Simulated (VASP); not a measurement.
# Ag (P6_3/mmc) in VASP: further runs, part 3 of 3

VASP 6.6.1.

### 5 Elastic constants, LDA

This run uses another cell than the first one, of 15.01 Å³/atom.

The input, INCAR:

```
SYSTEM = Ag
PREC = Accurate ; ENCUT = 600
EDIFF = 1E-8 ; ISMEAR = -1
SIGMA = 0.15 ; LREAL = .False.
LASPH = .True. ; NELM = 60
ALGO = Fast ; ISIF = 3
LWAVE = .False. ; LCHARG = .False.
NBANDS = 18 ; IBRION = 6
NFREE = 2 ; POTIM = 0.015
NSW = 1
```

The input, KPOINTS:

```
regular mesh
0
Gamma
  18 18 10
  0 0 0
```

The input, POSCAR:

```
Ag
1.0
    2.7647321664      0.0000000000      0.0000000000
   -1.3823660832      2.3943282908      0.0000000000
    0.0000000000      0.0000000000      4.5361955434
Ag
2
Direct
    0.3333333333      0.6666666667      0.2500000000
    0.6666666667      0.3333333333      0.7500000000
```

Potentials or basis: VASP PAW LDA potentials, release 64 (Ag).

Started as:

```sh
$ cat potpaw_LDA.64/Ag/POTCAR > POTCAR
$ mpirun -np 1 vasp_std > vasp.out
```

OUTCAR:

```text
SYSTEM = Ag
   PREC = Accurate
   ENCUT = 600
   EDIFF = 1E-8
   ISMEAR = -1
   LREAL = .False.
   LASPH = .True.
   NELM = 60
   ISIF = 3
   IBRION = 6
   NFREE = 2
   POTIM = 0.015
   NSW = 1

 ion  position               nearest neighbor table
   1  0.333  0.667  0.250-   2 2.77   2 2.77   2 2.77   2 2.77   2 2.77   2 2.77
   2  0.667  0.333  0.750-   1 2.77   1 2.77   1 2.77   1 2.77   1 2.77   1 2.77

  LATTYP: Found a hexagonal cell.
 ALAT       =     2.7647321664
 C/A-ratio  =     1.6407359811

  Lattice vectors:

 A1 = (   2.7647321664,   0.0000000000,   0.0000000000)
 A2 = (  -1.3823660832,   2.3943282908,   0.0000000000)
 A3 = (   0.0000000000,   0.0000000000,   4.5361955434)

Analysis of symmetry for initial positions (statically):
=====================================================================
 Subroutine PRICEL returns:
 Original cell was already a primitive cell.

 Routine SETGRP: Setting up the symmetry group for a
 hexagonal supercell.

 Subroutine GETGRP returns: Found 24 space group operations
 (whereof 12 operations were pure point group operations)
 out of a pool of 24 trial point group operations.

The static configuration has the point symmetry D_3d.
 The point group associated with its full space group is D_6h.

Analysis of symmetry for dynamics (positions and initial velocities):
=====================================================================
 Subroutine PRICEL returns:
 Original cell was already a primitive cell.

 Routine SETGRP: Setting up the symmetry group for a
 hexagonal supercell.

 Subroutine GETGRP returns: Found 24 space group operations
 (whereof 12 operations were pure point group operations)
 out of a pool of 24 trial point group operations.

The dynamic configuration has the point symmetry D_3d.
 The point group associated with its full space group is D_6h.

 Subroutine INISYM returns: Found 24 space group operations
 (whereof 12 operations are pure point group operations),
 and found     1 'primitive' translations

----------------------------------------------------------------------------------------

                                     Primitive cell

  volume of cell :      30.0281

  direct lattice vectors                    reciprocal lattice vectors
     2.764732166  0.000000000  0.000000000     0.361698689  0.208826835  0.000000000
    -1.382366083  2.394328291  0.000000000     0.000000000  0.417653671  0.000000000
     0.000000000  0.000000000  4.536195543     0.000000000  0.000000000  0.220449050

  length of vectors
     2.764732166  2.764732166  4.536195543     0.417653671  0.417653671  0.220449050

  position of ions in fractional coordinates (direct lattice)
     0.333333333  0.666666667  0.250000000
     0.666666667  0.333333333  0.750000000

  ion indices of the primitive-cell ions
[... 232 lines left out ...]

 val. band max:        9.8376922046   @ k =   0.3889   0.1111   0.3000
 cond. band min:       9.8527573245   @ k =   0.5000  -0.0000   0.2000
 fundamental gap:      0.0150651198
 Fermi energy:         9.8491573759

 k-point     1 :       0.0000    0.0000    0.0000
  band No.  band energies     occupation
      1       1.1370      2.00000
      2       2.6427      2.00000
      3       4.5004      2.00000
      4       4.7091      2.00000
      5       4.7091      2.00000
      6       4.9858      2.00000
[... 493 lines left out ...]
     17      21.6538      0.00000
     18      25.5612      0.00000

 [... further k-points ...]

[... ionic steps 4 to 14 ...]

--------------------------------------- Ionic step       15  -------------------------------------------

 number of electron      21.9999995 magnetization

------------------------ aborting loop because EDIFF is reached ----------------------------------------
[... 67 lines left out ...]
--------------------------------------- Ionic step       17  -------------------------------------------

 number of electron      21.9999996 magnetization

 Free energy of the ion-electron system (eV)
  ---------------------------------------------------
  ext. energy  EPLUGINS =         0.00000000
  ---------------------------------------------------
  free energy    TOTEN  =        -7.50028510 eV

  energy without entropy =       -7.45862809  energy(sigma->0) =       -7.47945659

 E-fermi :  10.0881     XC(G=0): -13.3466

 val. band max:       10.0741012450   @ k =   0.3333   0.0556   0.4000
 cond. band min:      10.0888425730   @ k =   0.1111   0.1111   0.2000
 fundamental gap:      0.0147413280
 Fermi energy:        10.0880712865

 k-point     1 :       0.0000    0.0000    0.0000
  band No.  band energies     occupation
      1       1.2558      2.00000
      2       2.7851      2.00000
      3       4.7509      2.00000
      4       4.8883      2.00000
      5       4.8883      2.00000
      6       5.1887      2.00000
[... 524 lines left out ...]
  FREE ENERGIE OF THE ION-ELECTRON SYSTEM (eV)
  ---------------------------------------------------
  free  energy   TOTEN  =        -7.5002850954 eV

  energy  without entropy=       -7.4586280865  energy(sigma->0) =       -7.47945659

 INTERNAL STRAIN TENSORS FROM STRAINED CELLS
 ============================================

 INTERNAL STRAIN TENSOR FOR ION    1 for displacements in x,y,z  (eV/Angst):
          X           Y           Z          XY          YZ          ZX
  --------------------------------------------------------------------------------
  x    -0.00000     0.00000     0.00000    -1.97540     0.00000    -0.00000
  y    -1.96671     1.95032    -0.00000    -0.00001     0.00003    -0.00001
  z    -0.00000     0.00000     0.00000     0.00000     0.00307     0.00000

 INTERNAL STRAIN TENSORS FROM DISPLACED ATOMS
 ============================================

 INTERNAL STRAIN TENSOR FOR ION    1 for displacements in x,y,z  (eV/Angst):
          X           Y           Z          XY          YZ          ZX
  --------------------------------------------------------------------------------
  x     0.00000     0.00000     0.00000    -1.95433     0.00000     0.00000
  y    -1.95433     1.95433     0.00000     0.00000     0.00000     0.00000
  z    -0.00000    -0.00000     0.00000     0.00000     0.00000     0.00000

 INTERNAL STRAIN TENSOR FOR ION    2 for displacements in x,y,z  (eV/Angst):
          X           Y           Z          XY          YZ          ZX
  --------------------------------------------------------------------------------
  x     0.00000     0.00000     0.00000     1.95433     0.00000     0.00000
  y     1.95433    -1.95433     0.00000     0.00000     0.00000     0.00000
  z     0.00000     0.00000    -0.00000     0.00000     0.00000     0.00000

 Eigenvectors and eigenvalues of the dynamical matrix
 ----------------------------------------------------

   1 f  =    6.661923 THz    41.858094 2PiTHz  222.217815 cm-1    27.551485 meV
             X         Y         Z           dx          dy          dz
     -0.000000  1.596219  1.134049     0.000000    0.000000   -0.707107
      1.382366  0.798109  3.402147     0.000000    0.000000    0.707107
[... 16 lines left out ...]
   5 f  =    0.000000 THz     0.000000 2PiTHz    0.000000 cm-1     0.000000 meV
             X         Y         Z           dx          dy          dz
     -0.000000  1.596219  1.134049     0.000000    0.000000    0.707107
      1.382366  0.798109  3.402147     0.000000    0.000000    0.707107

   6 f/i=    0.000000 THz     0.000000 2PiTHz    0.000001 cm-1     0.000000 meV
             X         Y         Z           dx          dy          dz
     -0.000000  1.596219  1.134049    -0.397208   -0.585001    0.000000
      1.382366  0.798109  3.402147    -0.397208   -0.585001    0.000000

--------------------------------------------------------------------------------------------------------

 ELASTIC MODULI CONTR FROM IONIC RELAXATION (kBar)
 Direction    XX          YY          ZZ          XY          YZ          ZX
 --------------------------------------------------------------------------------
 XX        -142.8203    142.8203      0.0000      0.0000      0.0000      0.0000
 YY         142.8203   -142.8203      0.0000     -0.0000      0.0000      0.0000
 ZZ           0.0000      0.0000     -0.0000      0.0000      0.0000      0.0000
 XY           0.0000     -0.0000      0.0000   -142.8203      0.0000      0.0000
 YZ           0.0000      0.0000      0.0000      0.0000      0.0000      0.0000
 ZX           0.0000      0.0000      0.0000      0.0000      0.0000      0.0000
 --------------------------------------------------------------------------------

 TOTAL ELASTIC MODULI (kBar)
 Direction    XX          YY          ZZ          XY          YZ          ZX
 --------------------------------------------------------------------------------
 XX        2611.2000   1720.3455   1277.5701      0.0000      0.0000      0.0000
 YY        1720.3455   2611.2000   1277.5701     -0.0000      0.0000      0.0000
 ZZ        1277.5701   1277.5701   2997.3866      0.0000      0.0000      0.0000
 XY           0.0000     -0.0000      0.0000    445.4273      0.0000      0.0000
 YZ           0.0000     -0.0000      0.0000      0.0000    414.3221      0.0000
 ZX           0.0000      0.0000      0.0000     -0.0000      0.0000    414.3221
 --------------------------------------------------------------------------------
```

OSZICAR:

```text
N       E                     dE             d eps       ncg     rms          rms(c)
DAV:   1     0.138120657895E+03    0.13812E+03   -0.13049E+04  8000   0.139E+03
DAV:   2    -0.582638139275E+01   -0.14395E+03   -0.13723E+03  8232   0.296E+02
DAV:   3    -0.818714190279E+01   -0.23608E+01   -0.23523E+01  9192   0.426E+01
[... 227 lines left out ...]
RMM:   5    -0.750028458004E+01   -0.22251E-05   -0.28373E-05 11880   0.441E-02    0.325E-03
RMM:   6    -0.750028500858E+01   -0.42853E-06   -0.53877E-06 11880   0.174E-02    0.144E-03
RMM:   7    -0.750028507013E+01   -0.61557E-07   -0.10720E-06 11880   0.770E-03    0.709E-04
RMM:   8    -0.750028508856E+01   -0.18423E-07   -0.24958E-07 11652   0.346E-03    0.375E-04
RMM:   9    -0.750028509538E+01   -0.68276E-08   -0.54687E-08  9661   0.159E-03
  17 F= -.75002851E+01 E0= -.74794566E+01  d E =-.416570E-01
```

Wall time 1.8 h (1 thread of Oxide Virtual Turin-like, shared host); peak memory 0.94 GiB.

What came out:

| Item | Value |
| --- | --- |
| Voigt bulk modulus | 198 GPa |
| Highest phonon frequency at Γ | 222 cm⁻¹ |

Phonon frequencies in cm⁻¹ (negative: imaginary):
```
              q point      frequencies
(0.000, 0.000, 0.000)  0 0 0 85 85 222
```

Elastic tensor in Voigt notation (GPa, in the Cartesian axes of the cell as first typed):
```
272 183 139   0   0   0
183 272 139   0   0   0
139 139 311   0   0   0
  0   0   0  41   0   0
  0   0   0   0  41   0
  0   0   0   0   0  45
```

Clamped-ion elastic tensor (GPa):
```
287 169 139   0   0   0
169 287 139   0   0   0
139 139 311   0   0   0
  0   0   0  41   0   0
  0   0   0   0  41   0
  0   0   0   0   0  59
```

On the elastic constants: the cell is under a pressure of 11.2 GPa, the mean of the first three numbers on the first "in kB" line of OUTCAR. By the convention of its IBRION = 6 tables, VASP leaves the pressure out of the nine constants of the upper-left block (C11, C12, …, C33). The slopes of stress against strain, which give the moduli and decide stability, include it. So 11.2 GPa was added to those nine, and the others, such as C44, are unchanged. That makes C11 272 GPa in place of 261, and the Voigt bulk modulus 198 GPa in place of 186. The table in the OUTCAR excerpt is as VASP printed it.

Caveat: the cell is under stress, which shifts elastic constants.

### 6 Elastic constants, LDA

This run uses another cell than the first one, of 15.52 Å³/atom.

INCAR is that of step 5.

KPOINTS is that of step 5.

The input, POSCAR:

```
Ag
1.0
    2.7953814038      0.0000000000      0.0000000000
   -1.3976907019      2.4208713089      0.0000000000
    0.0000000000      0.0000000000      4.5875874633
Ag
2
Direct
    0.3333333333      0.6666666667      0.2500000000
    0.6666666667      0.3333333333      0.7500000000
```

Potentials or basis: VASP PAW LDA potentials, release 64 (Ag).

Started as:

```sh
$ cat potpaw_LDA.64/Ag/POTCAR > POTCAR
$ mpirun -np 1 vasp_std > vasp.out
```

OUTCAR:

```text
SYSTEM = Ag
   PREC = Accurate
   ENCUT = 600
   EDIFF = 1E-8
   ISMEAR = -1
   LREAL = .False.
   LASPH = .True.
   NELM = 60
   ISIF = 3
   IBRION = 6
   NFREE = 2
   POTIM = 0.015
   NSW = 1

 ion  position               nearest neighbor table
   1  0.333  0.667  0.250-   2 2.80   2 2.80   2 2.80   2 2.80   2 2.80   2 2.80
   2  0.667  0.333  0.750-   1 2.80   1 2.80   1 2.80   1 2.80   1 2.80   1 2.80

  LATTYP: Found a hexagonal cell.
 ALAT       =     2.7953814038
 C/A-ratio  =     1.6411311376

  Lattice vectors:

 A1 = (   2.7953814038,   0.0000000000,   0.0000000000)
 A2 = (  -1.3976907019,   2.4208713089,   0.0000000000)
 A3 = (   0.0000000000,   0.0000000000,   4.5875874633)

Analysis of symmetry for initial positions (statically):
=====================================================================
 Subroutine PRICEL returns:
 Original cell was already a primitive cell.

 Routine SETGRP: Setting up the symmetry group for a
 hexagonal supercell.

 Subroutine GETGRP returns: Found 24 space group operations
 (whereof 12 operations were pure point group operations)
 out of a pool of 24 trial point group operations.

The static configuration has the point symmetry D_3d.
 The point group associated with its full space group is D_6h.

Analysis of symmetry for dynamics (positions and initial velocities):
[... 898 lines left out ...]

 INTERNAL STRAIN TENSORS FROM STRAINED CELLS
 ============================================

 INTERNAL STRAIN TENSOR FOR ION    1 for displacements in x,y,z  (eV/Angst):
          X           Y           Z          XY          YZ          ZX
  --------------------------------------------------------------------------------
  x     0.00000     0.00000    -0.00000    -1.66868    -0.00000     0.00000
  y    -1.64661     1.66783     0.00000    -0.00001     0.00001    -0.00002
  z     0.00000    -0.00000     0.00000    -0.00000     0.02163    -0.00000

 INTERNAL STRAIN TENSORS FROM DISPLACED ATOMS
 ============================================

 INTERNAL STRAIN TENSOR FOR ION    1 for displacements in x,y,z  (eV/Angst):
          X           Y           Z          XY          YZ          ZX
  --------------------------------------------------------------------------------
  x     0.00000     0.00000     0.00000    -1.65647     0.00000     0.00000
  y    -1.65647     1.65647     0.00000     0.00000     0.00000     0.00000
  z     0.00000    -0.00000     0.00000     0.00000    -0.00000     0.00000

 INTERNAL STRAIN TENSOR FOR ION    2 for displacements in x,y,z  (eV/Angst):
          X           Y           Z          XY          YZ          ZX
  --------------------------------------------------------------------------------
  x     0.00000     0.00000     0.00000     1.65647     0.00000     0.00000
  y     1.65647    -1.65647    -0.00000     0.00000     0.00000     0.00000
  z    -0.00000     0.00000     0.00000     0.00000     0.00000     0.00000

 Eigenvectors and eigenvalues of the dynamical matrix
 ----------------------------------------------------

   1 f  =    6.124552 THz    38.481693 2PiTHz  204.293054 cm-1    25.329099 meV
             X         Y         Z           dx          dy          dz
     -0.000000  1.613914  1.146897     0.000000    0.000000    0.707107
      1.397691  0.806957  3.440691     0.000000    0.000000   -0.707107
[... 11 lines left out ...]
   4 f  =    0.000000 THz     0.000000 2PiTHz    0.000000 cm-1     0.000000 meV
             X         Y         Z           dx          dy          dz
     -0.000000  1.613914  1.146897     0.000000    0.000000    0.707107
      1.397691  0.806957  3.440691     0.000000    0.000000    0.707107

   5 f/i=    0.000000 THz     0.000000 2PiTHz    0.000000 cm-1     0.000000 meV
             X         Y         Z           dx          dy          dz
     -0.000000  1.613914  1.146897    -0.090227    0.701327    0.000000
      1.397691  0.806957  3.440691    -0.090227    0.701327    0.000000

   6 f/i=    0.000000 THz     0.000000 2PiTHz    0.000001 cm-1     0.000000 meV
             X         Y         Z           dx          dy          dz
     -0.000000  1.613914  1.146897    -0.701327   -0.090227    0.000000
      1.397691  0.806957  3.440691    -0.701327   -0.090227    0.000000

--------------------------------------------------------------------------------------------------------

 ELASTIC MODULI CONTR FROM IONIC RELAXATION (kBar)
 Direction    XX          YY          ZZ          XY          YZ          ZX
 --------------------------------------------------------------------------------
 XX        -113.6005    113.6005      0.0000      0.0000      0.0000      0.0000
 YY         113.6005   -113.6005     -0.0000     -0.0000     -0.0000      0.0000
 ZZ           0.0000     -0.0000     -0.0000     -0.0000      0.0000      0.0000
 XY           0.0000     -0.0000     -0.0000   -113.6005      0.0000      0.0000
 YZ           0.0000     -0.0000      0.0000      0.0000     -0.0000      0.0000
 ZX           0.0000      0.0000      0.0000      0.0000      0.0000      0.0000
 --------------------------------------------------------------------------------

 TOTAL ELASTIC MODULI (kBar)
 Direction    XX          YY          ZZ          XY          YZ          ZX
 --------------------------------------------------------------------------------
 XX        2263.2872   1470.0546   1101.6210      0.0000     -0.0000      0.0000
 YY        1470.0546   2263.2872   1101.6210     -0.0000     -0.0000      0.0000
 ZZ        1101.6210   1101.6210   2572.1656     -0.0000      0.0000      0.0000
 XY           0.0000     -0.0000     -0.0000    396.6163     -0.0000      0.0000
 YZ           0.0000     -0.0000      0.0000      0.0000    357.5825      0.0000
 ZX           0.0000      0.0000      0.0000      0.0000      0.0000    357.5824
 --------------------------------------------------------------------------------
```

Wall time 81 min (1 thread of Oxide Virtual Turin-like, shared host); peak memory 0.96 GiB.

What came out:

```
Voigt bulk modulus            : 166 GPa
Highest phonon frequency at Γ : 204 cm⁻¹
```

Phonon frequencies in cm⁻¹ (negative: imaginary):
```tsv
q point	frequencies
(0.000, 0.000, 0.000)	0 0 0 79 79 204
```

Elastic tensor in Voigt notation (GPa, in the Cartesian axes of the cell as first typed):
```
231 152 115   0   0   0
152 231 115   0   0   0
115 115 262   0   0   0
  0   0   0  36   0   0
  0   0   0   0  36   0
  0   0   0   0   0  40
```

Clamped-ion elastic tensor (GPa):
```
243 141 115   0   0   0
141 243 115   0   0   0
115 115 262   0   0   0
  0   0   0  36   0   0
  0   0   0   0  36   0
  0   0   0   0   0  51
```

On the elastic constants: here the cell is under a pressure of 5.1 GPa, so 5.1 GPa was added to the nine constants of the upper-left block (C11, C12, …, C33). That makes C11 231 GPa in place of 226, and the Voigt bulk modulus 166 GPa in place of 161. The table in the OUTCAR excerpt is as VASP printed it.

Caveat: the cell is under stress, which shifts elastic constants.
